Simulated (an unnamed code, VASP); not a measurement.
**Two plane-wave programs on As**

```xyz
2
Lattice="-2.8471 2.4954 1.3090 2.4954 -2.8471 1.3090 2.8010 2.8010 -1.9531" Properties=species:S:1:pos:R:3 pbc="T T T"
As    2.3840   -2.7357    1.3090
As    0.0004    2.4489    0.3324
```

Alike in both runs: task single point; functional LDA; k mesh 16 × 16 × 10; occupations fermi-dirac, width 0.1 eV; no spin polarisation.

```csv
,VASP,unnamed code
version,VASP 6.6.1,unnamed code
potentials or method,"VASP PAW LDA potentials, release 64 (As), cutoff 520 eV","plane waves (420 eV) with PAW, scalar-relativistic"
valence electrons in the cell,10,30
```

|  | VASP | unnamed code | unnamed code less VASP |
| --- | --- | --- | --- |
| pressure (GPa) | 15.0 | 14.2 | -0.88 |
| traceless stress, the component that is largest in VASP (GPa) | 1.57 | 1.46 | -0.106 |

LDA's correlation is that of Perdew and Zunger in VASP and of Perdew and Wang (1992) in the unnamed code. VASP's potentials hold 10 valence electrons a cell and the unnamed code's 30, so a difference there can come from the potentials and not from the codes.

Run times:

- unnamed code: 11 s of wall time on 2 threads of an Arm Neoverse V1.

Each run was timed once on a host shared with other jobs, which can slow it. A run may also have computed things that aren't shown. The unnamed code was a development build.
